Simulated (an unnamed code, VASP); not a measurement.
**NaMg5Cl11 in VASP and in the unnamed code**

INCAR

```
SYSTEM = NaMg5Cl11
  ALGO = Normal
  EDIFF = 1E-6
  ENCUT = 520
  GGA = PE
  GGA_COMPAT = .FALSE.
  ISIF = 2
  ISMEAR = 0
  LASPH = .TRUE.
  LCHARG = .TRUE.
  LELF = .TRUE.
  LREAL = .FALSE.
  LVHAR = .TRUE.
  LWAVE = .FALSE.
  NBANDS = 61
  NELM = 120
  PREC = Accurate
  SIGMA = 0.02
```

File KPOINTS:

```
k-points
0
G
  3 3 3
  0 0 0
```

The input POSCAR:

```
NaMg5Cl11
1.0
    7.4550160000      0.3093690000     -0.0565790000
    0.3240670000      7.7614830000      0.1038220000
   -0.0564430000      0.1081520000      7.9574800000
Na Cl Mg
1 11 5
Direct
    0.6143090421      0.8867417574      0.5279161085
    0.7138125090      0.3588626967      0.8562613183
    0.9770865103      0.4891956453      0.1666935239
    0.4469274657      0.2592969438      0.1714163500
    0.8431142505      0.1482372592      0.4409809922
    0.9211642662      0.7141532930      0.7037723734
    0.1983769534      0.3682770948      0.5766836685
    0.7121398055      0.8997242927      0.1421885619
    0.6070400530      0.5499154764      0.4410016550
    0.2626796009      0.8097452728      0.3015803697
    0.0807105581      0.0795648454      0.9621694055
    0.4557903214      0.7841645437      0.8391807121
    0.8746860144      0.4192113257      0.5883987272
    0.3694861988      0.9735879358      0.0684343635
    0.7588318197      0.6589444660      0.9486387437
    0.8439657094      0.2021624794      0.1351963357
    0.3031490212      0.4968802018      0.3314791097
```

Input for the unnamed code:

```yaml
crystal:
  lattice:
    - [7.455016, 0.309369, -0.056579]
    - [0.324067, 7.761483, 0.103822]
    - [-0.056443, 0.108152, 7.95748]
  atoms:
    - { symbol: Na, position: [0.6143090421, 0.8867417574, 0.5279161085] }
    - { symbol: Cl, position: [0.713812509, 0.3588626967, 0.8562613183] }
    - { symbol: Cl, position: [0.9770865103, 0.4891956453, 0.1666935239] }
    - { symbol: Cl, position: [0.4469274657, 0.2592969438, 0.17141635] }
    - { symbol: Cl, position: [0.8431142505, 0.1482372592, 0.4409809922] }
    - { symbol: Cl, position: [0.9211642662, 0.714153293, 0.7037723734] }
    - { symbol: Cl, position: [0.1983769534, 0.3682770948, 0.5766836685] }
    - { symbol: Cl, position: [0.7121398055, 0.8997242927, 0.1421885619] }
    - { symbol: Cl, position: [0.607040053, 0.5499154764, 0.441001655] }
    - { symbol: Cl, position: [0.2626796009, 0.8097452728, 0.3015803697] }
    - { symbol: Cl, position: [0.0807105581, 0.0795648454, 0.9621694055] }
    - { symbol: Cl, position: [0.4557903214, 0.7841645437, 0.8391807121] }
    - { symbol: Mg, position: [0.8746860144, 0.4192113257, 0.5883987272] }
    - { symbol: Mg, position: [0.3694861988, 0.9735879358, 0.0684343635] }
    - { symbol: Mg, position: [0.7588318197, 0.658944466, 0.9486387437] }
    - { symbol: Mg, position: [0.8439657094, 0.2021624794, 0.1351963357] }
    - { symbol: Mg, position: [0.3031490212, 0.4968802018, 0.3314791097] }
basis:
  ecutwfc: 420
kpoints:
  mp_grid: { grid: [3, 3, 3] }
hamiltonian:
  xc: pbe
scf:
  occupations: { method: gaussian, width: 0.02 }
  n_extra_bands: 8
output:
  forces: true
  stress: true
  eigenvalues: true
  populations: true
  dos:
    method: { smearing: { sigma: 0.1, scheme: gaussian } }
    projected: true
    de: 0.02
  write_density: true
  write_potential: true
  elf: true
  volumetric_format: npy
```

Alike in both runs: task single point; functional PBE; k mesh 3 × 3 × 3; occupations gaussian, width 0.02 eV; no spin polarisation.

|  | VASP | unnamed code |
| --- | --- | --- |
| version | VASP 6.6.1 | unnamed code |
| potentials or method | VASP PAW PBE potentials, release 64 (Na_pv, Cl, Mg) | scalar-relativistic, plane waves, PAW |
| plane-wave cutoff (eV) | 520 | 420 |
| valence electrons in the cell | 94 | 136 |

```csv
,VASP,unnamed code,unnamed code less VASP
gap on the k mesh at the Fermi level (eV),4.45,4.45,+0.008
least direct gap on the mesh (eV),4.48,4.49,+0.007
rms of the force components (eV/Å),0.020,0.020,-0.0007
```

Atom by atom the forces differ by 0.007 eV/Å (rms over components). With one functional, cell and mesh, what is left measures potentials, basis and numerics. VASP's potentials hold 94 valence electrons a cell and the unnamed code's 136, so a difference there can come from the potentials and not from the codes.

Cost of the runs:

|  | VASP | unnamed code |
| --- | --- | --- |
| wall time | not given | 34 s |
| run on | 1 core | 2 threads |
| processor | virtual AMD Turin | Arm Neoverse V2 |
| launch command | `mpirun -np 1 vasp_std > vasp.out` | `dft run input.yaml --threads 2 --pin off --max-ram 5120MiB --backend cpu --events-out ev --progress --plain --runs-dir out` |

Each run was timed once on a host shared with other jobs, which can slow it. A run may also have computed things that aren't shown. The unnamed code was a development build.
